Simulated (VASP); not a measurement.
# LiMg5 in VASP: single point with LDA

Aim: the single point of LiMg5 with LDA.

Everything below comes from runs of VASP 6.6.1. Logs are shortened: lines on timing, memory, paths and dates and some standing lists are left out, and cuts for length are marked.

## 1. The cell of the first run

The cell holds a slab with vacuum, 12 atoms: a = 3.152 Å, b = 5.972 Å, c = 30.493 Å, α = 90.00°, β = 90.00°, γ = 105.30°.

## 2. Single point, LDA

Contents of INCAR:

```
SYSTEM = LiMg5
ALGO     = Normal         ! electronic algorithm
DIPOL    = 0.5 0.5 0.497
EDIFF    = 1E-7           ! SCF threshold, eV
ENCUT    = 520            ! plane-wave cutoff, eV
IDIPOL   = 3            
ISIF     = 2              ! what is computed and relaxed
ISMEAR   = 0              ! smearing method
ISYM     = 0            
LASPH    = .True.         ! aspherical terms in the spheres
LCHARG   = .False.        ! write CHGCAR
LDIPOL   = .True.       
LREAL    = .False.        ! projectors in reciprocal space
LWAVE    = .False.        ! write WAVECAR
NBANDS   = 25             ! bands
NELM     = 60             ! most SCF steps
PREC     = Accurate       ! precision mode
SIGMA    = 0.1            ! smearing width, eV
```

Contents of KPOINTS:

```
k-points
0
Gamma
  8 5 1
  0 0 0
```

Contents of POSCAR:

```
LiMg5
1.0
    3.1523257600      0.0000000000      0.0000000000
   -1.5761628800      5.7605657300      0.0000000000
    0.0000000000      0.0000000000     30.4926121685
Mg Li
10 2
Direct
    0.1606434000      0.3212868000      0.2951534605
    0.8944837600      0.7889675200      0.3089554804
    0.5516889100      0.1033778200      0.3757608003
    0.2812766400      0.5625532800      0.3898673002
    0.9408532950      0.8817065900      0.4549074601
    0.3225862992      0.6458777985      0.5289188917
    0.0556387245      0.1130146877      0.5438052606
    0.7145908689      0.4297838218      0.6066307582
    0.4433802629      0.8855695286      0.6199337138
    0.1002716891      0.2010768917      0.6827556230
    0.6699801100      0.3399602200      0.4674414101
    0.8318897839      0.6587247893      0.6926144074
```

Potentials or basis: VASP PAW LDA potentials, release 64 (Mg, Li_sv).

Command:

```bash
$ cat potpaw_LDA.64/Mg/POTCAR potpaw_LDA.64/Li_sv/POTCAR > POTCAR
$ mpirun -np 1 vasp_std > vasp.out
```

OUTCAR:

```text
SYSTEM = LiMg5
   EDIFF = 1E-7
   ENCUT = 520
   ISIF = 2
   ISMEAR = 0
   ISYM = 0
   LASPH = .True.
   LREAL = .False.
   NELM = 60
   PREC = Accurate

 ion  position               nearest neighbor table
   1  0.161  0.321  0.295-   2 3.10   2 3.15   2 3.15   3 3.18   3 3.18   4 3.21
   2  0.894  0.789  0.309-   1 3.10   3 3.15   3 3.15   1 3.15   1 3.15   4 3.21   4 3.21
   3  0.552  0.103  0.376-   4 3.11   4 3.11  11 3.11   4 3.15   2 3.15   2 3.15   5 3.15   5 3.15
                             1 3.18   1 3.18
   4  0.281  0.563  0.390-   3 3.11   3 3.11  11 3.12  11 3.12   5 3.13   5 3.13   3 3.15   2 3.21
                             2 3.21   1 3.21
   5  0.941  0.882  0.455-   7 3.02   6 3.07   6 3.07  11 3.10  11 3.10   4 3.13   4 3.13   3 3.15
                             3 3.15
   6  0.323  0.646  0.529-  11 3.02  11 3.02   5 3.07   5 3.07   9 3.10   7 3.10   8 3.11   8 3.11
                             7 3.15   7 3.15
   7  0.056  0.113  0.544-   5 3.02   8 3.08   8 3.08   9 3.09   9 3.10  11 3.10  11 3.10   6 3.10
                             6 3.15   6 3.15
   8  0.715  0.430  0.607-  12 2.93   7 3.08   7 3.08   9 3.09   9 3.09  10 3.10  10 3.10   6 3.11
                             6 3.11   9 3.16
   9  0.443  0.886  0.620-  12 3.01  12 3.02  10 3.07  10 3.08   8 3.09   8 3.09   7 3.09   7 3.10
                             6 3.10   8 3.16
  10  0.100  0.201  0.683-   9 3.07   9 3.08  12 3.08  12 3.09   8 3.10   8 3.10
  11  0.670  0.340  0.467-   6 3.02   6 3.02   5 3.10   5 3.10   7 3.10   7 3.10   3 3.11   4 3.12
                             4 3.12
  12  0.832  0.659  0.693-   8 2.93   9 3.01   9 3.02  10 3.08  10 3.09

IMPORTANT INFORMATION: All symmetrisations will be switched off!
NOSYMM: (Re-)initialisation of all symmetry stuff for point group C_1.

----------------------------------------------------------------------------------------

                                     Primitive cell

  volume of cell :     553.7208

  direct lattice vectors                    reciprocal lattice vectors
     3.152325760  0.000000000  0.000000000     0.317226098  0.086797031  0.000000000
    -1.576162880  5.760565730  0.000000000     0.000000000  0.173594061  0.000000000
     0.000000000  0.000000000 30.492612168     0.000000000  0.000000000  0.032794829

  length of vectors
     3.152325760  5.972303321 30.492612168     0.328886183  0.173594061  0.032794829

  position of ions in fractional coordinates (direct lattice)
     0.160643400  0.321286800  0.295153461
     0.894483760  0.788967520  0.308955480
     0.551688910  0.103377820  0.375760800
     0.281276640  0.562553280  0.389867300
     0.940853295  0.881706590  0.454907460
     0.322586299  0.645877799  0.528918892
     0.055638724  0.113014688  0.543805261
     0.714590869  0.429783822  0.606630758
     0.443380263  0.885569529  0.619933714
     0.100271689  0.201076892  0.682755623
     0.669980110  0.339960220  0.467441410
     0.831889784  0.658724789  0.692614407

  ion indices of the primitive-cell ions
   primitive index   ion index
                 1           1
                 2           2
                 3           3
                 4           4
                 5           5
                 6           6
                 7           7
                 8           8
                 9           9
                10          10
                11          11
                12          12

----------------------------------------------------------------------------------------

 KPOINTS: k-points

Automatic generation of k-mesh.
 Grid dimensions read from file:
 generate k-points for:    8    5    1

 Generating k-lattice:

  Cartesian coordinates                     Fractional coordinates (reciprocal lattice)
     0.039653262  0.010849629  0.000000000     0.125000000 -0.000000000  0.000000000
     0.000000000  0.034718812  0.000000000     0.000000000  0.200000000  0.000000000
     0.000000000  0.000000000  0.032794829     0.000000000  0.000000000  1.000000000

  Length of vectors
     0.041110773  0.034718812  0.032794829

  Shift w.r.t. Gamma in fractional coordinates (k-lattice)
     0.000000000  0.000000000  0.000000000

 -----------------------------------------------------------------------------
|                                                                             |
[... 18 lines left out ...]
      ... skipping the blow-up phase ...

 Subroutine IBZKPT returns following result:
 ===========================================

 Found     21 irreducible k-points:

 Following reciprocal coordinates:
            Coordinates               Weight
  0.000000  0.000000  0.000000      1.000000
  0.125000  0.000000  0.000000      2.000000
  0.250000  0.000000  0.000000      2.000000
  0.375000  0.000000  0.000000      2.000000
  0.500000  0.000000  0.000000      1.000000
  0.000000  0.200000  0.000000      2.000000
[... 13 lines left out ...]
 -0.250000  0.400000  0.000000      2.000000
 -0.125000  0.400000  0.000000      2.000000
   k-points           NKPTS =     21   k-points in BZ     NKDIM =     21   number of bands    NBANDS=     25
   number of dos      NEDOS =    301   number of ions     NIONS =     12
   total plane-waves  NPLWV = 276480
   dimension x,y,z NGX =    24 NGY =   48 NGZ =  240
   dimension x,y,z NGXF=    48 NGYF=   96 NGZF=  480
   ions per type =              10   2
   NGX,Y,Z   is equivalent  to a cutoff of  12.66, 13.36, 13.08 a.u.
   NGXF,Y,Z  is equivalent  to a cutoff of  25.31, 26.72, 26.17 a.u.
 SYSTEM =  LiMg5
   PREC   = accura    normal or accurate (medium, high low for compatibility)
   ISTART =      0    job   : 0-new  1-cont  2-samecut
   ICHARG =      2    charge: 1-file 2-atom 10-const
   ISPIN  =      1    spin polarized calculation?
   LNONCOLLINEAR =      F non collinear calculations
   LSORBIT =      F    spin-orbit coupling
   LASPH  =      T    aspherical Exc in radial PAW
   ENCUT  =  520.0 eV  38.22 Ry    6.18 a.u.   5.86 11.10 56.70*2*pi/ulx,y,z
   NELM   =     60;   NELMIN=  2; NELMDL= -5     # of ELM steps
   EDIFF  = 0.1E-06   stopping-criterion for ELM
   LREAL  =      F    real-space projection
   EDIFFG = 0.1E-05   stopping-criterion for IOM
   NSW    =      0    number of steps for IOM
   IBRION =     -1    ionic relax: 0-MD 1-quasi-New 2-CG
   NFREE  =      0    steps in history (QN), initial steepest desc. (CG)
   ISIF   =      2    stress and relaxation
   ISYM   =      0    0-nonsym 1-usesym 2-fastsym
   POTIM  = 0.5000    time-step for ionic-motion
   TEBEG  =    0.0;   TEEND  =   0.0 temperature during run
   PSTRESS=    0.0 pullay stress
   NELECT =      26.0000    total number of electrons
   NUPDOWN=      -1.0000    fix difference up-down
   EMIN   =  10.00;   EMAX   =-10.00  energy-range for DOS
   EFERMI =   0.00;   METHOD = LEGACY
   ISMEAR =     0;   SIGMA  =   0.10  broadening in eV -4-tet -1-fermi 0-gaus
   EFERMI_NEDOS =   21; number of points for ismear=-14 and -15
   IALGO  =     38    algorithm
   IMIX   =      4    mixing-type and parameters
     AMIX     =   0.40;   BMIX     =  1.00
     AMIX_MAG =   1.60;   BMIX_MAG =  1.00
  volume/ion in A,a.u.               =      46.14       311.39
  Fermi-wavevector in a.u.,A,eV,Ry     =   0.590612  1.116095  4.746020  0.348823
  Thomas-Fermi vector in A             =   1.638721
   LORBIT       =      0    0 simple, 1 ext, 2 COOP (PROOUT), +10 PAW based schemes
   GGA     = CA    functional components
   LHFCALC =     F    Hartree Fock is set to
   AEXX    =    0.0000 exact exchange contribution
   IVDW    =     0    specifies the selected vdW correction
   LEPSILON=     F    determine dielectric tensor
   LRPA    =     F    only Hartree local field effects (RPA)
 non-spin polarized calculation
 Gauss-broadening in eV      SIGMA  =   0.10
  energy-cutoff  :      520.00
  volume of cell :      553.72
 maximum number of plane-waves:     14974
   NGX = 11   NGY = 23   NGZ =113

 dipolmoment           0.000000      0.000000      0.004266 electrons x Angstroem

 number of electron      26.0000004 magnetization

 dipolmoment           0.000000      0.000000     -0.029301 electrons x Angstroem

 Free energy of the ion-electron system (eV)
  ---------------------------------------------------
  ext. energy  EPLUGINS =         0.00000000
  ---------------------------------------------------
  free energy    TOTEN  =       -20.88990972 eV

  energy without entropy =      -20.87161878  energy(sigma->0) =      -20.88076425

 E-fermi :  -0.8216     XC(G=0):  -4.6075

 val. band max:       -0.9007910036   @ k =   0.2500   0.0000   0.0000
 cond. band min:      -0.7957825244   @ k =   0.2500   0.2000   0.0000
 fundamental gap:      0.1050084792
 Fermi energy:        -0.8215573573

 k-point     1 :       0.0000    0.0000    0.0000
  band No.  band energies     occupation
      1     -46.9180      2.00000
      2     -46.2533      2.00000
      3      -7.4571      2.00000
      4      -7.1028      2.00000
      5      -6.0396      2.00000
      6      -5.0976      2.00000
[... 577 lines left out ...]
     24       3.3441      0.00000
     25       3.5651      0.00000

------------------------ aborting loop because EDIFF is reached ----------------------------------------

 vacuum level on the upper side and lower side of the slab       (xc-potential included)        -0.167         0.116

  FORCE on cell =-STRESS in cart. coord.  units (eV):
  Direction    XX          YY          ZZ          XY          YZ          ZX
  --------------------------------------------------------------------------------------
  -------------------------------------------------------------------------------------
  Total       -2.3809169     -2.9964292     -1.2882883     -0.5046817     -0.0896276      0.0140528
  in kB       -6.8891233     -8.6700929     -3.7276300     -1.4602839     -0.2593352      0.0406614
  external PRESSURE =      -6.4289487 kB  Pullay stress =       0.0000000 kB

 VOLUME and BASIS-vectors are now :
 -----------------------------------------------------------------------------
  energy-cutoff  :      520.00
  volume of cell :      553.72
      direct lattice vectors                 reciprocal lattice vectors
     3.152325760  0.000000000  0.000000000     0.317226098  0.086797031  0.000000000
    -1.576162880  5.760565730  0.000000000     0.000000000  0.173594061  0.000000000
     0.000000000  0.000000000 30.492612168     0.000000000  0.000000000  0.032794829

 POSITION                                       TOTAL-FORCE (eV/Angst)
 -----------------------------------------------------------------------------------
     -0.00000      1.85079      9.00000        -0.001768      0.095546      0.157624
      1.57616      4.54490      9.42086         0.002032     -0.086079      0.119366
      1.57616      0.59551     11.45793        -0.003602     -0.036461     -0.021510
      0.00000      3.24063     11.88807         0.000426      0.041835      0.006995
      1.57616      5.07913     13.87132         0.002513      0.026315     -0.260232
     -0.00111      3.72062     16.12812         0.000415     -0.005330      0.004280
     -0.00274      0.65103     16.58204        -0.000143      0.002603      0.010031
      1.57521      2.47580     18.49776         0.000026     -0.000922     -0.013668
      0.00188      5.10138     18.90340         0.000054     -0.003883      0.009985
     -0.00084      1.15832     20.81900         0.001246      0.000551     -0.010851
      1.57616      1.95836     14.25351        -0.001275     -0.038189     -0.010494
      1.58413      3.79463     21.11962         0.000075      0.004013      0.008475
 -----------------------------------------------------------------------------------
    total drift:                               -0.000133      0.000057     -0.000897

  FREE ENERGIE OF THE ION-ELECTRON SYSTEM (eV)
  ---------------------------------------------------
  free  energy   TOTEN  =       -20.8899097243 eV

  energy  without entropy=      -20.8716187797  energy(sigma->0) =      -20.88076425

 vacuum level on the upper side and lower side of the slab         2.733         3.024
```

It took 12 min on 1 thread of Intel Xeon Platinum 8259CL at 2.50GHz (Skylake/Cascade Lake), shared host; peak memory 0.56 GiB.

Results:

| Quantity | Value |
| --- | --- |
| Free energy | -20.8899 eV |
| Largest force | 0.262 eV/Å |
| Band gap on the k mesh | zero (bands 13 and 14 overlap by 1.15 eV) |

Forces in eV/Å, atoms in the order of the input:
```
Mg  -0.002  0.096  0.158
Mg   0.002 -0.086  0.119
Mg  -0.004 -0.036 -0.022
Mg   0.000  0.042  0.007
Mg   0.003  0.026 -0.260
Mg   0.000 -0.005  0.004
Mg   0.000  0.003  0.010
Mg   0.000 -0.001 -0.014
Mg   0.000 -0.004  0.010
Mg   0.001  0.001 -0.011
Li  -0.001 -0.038 -0.010
Li   0.000  0.004  0.008
```

Levels at points of the mesh, in eV from the Fermi level:
| k point | band 11 | band 12 | band 13 | band 14 | band 15 | band 16 |
| --- | --- | --- | --- | --- | --- | --- |
| (0.00, 0.00, 0.00) | -1.86 | -1.53 | -1.10 | -0.82 | -0.40 | 0.17 |
| (0.50, 0.00, 0.00) | -0.52 | -0.37 | -0.25 | 0.14 | 0.44 | 0.77 |

Caveat: the cutoff is under 1.25 times the usual one of these potentials, so pressure, stress and relaxed cells hold a basis-set (Pulay) error.

The gap in the log of VASP goes by the Fermi energy; the results here count the filled bands.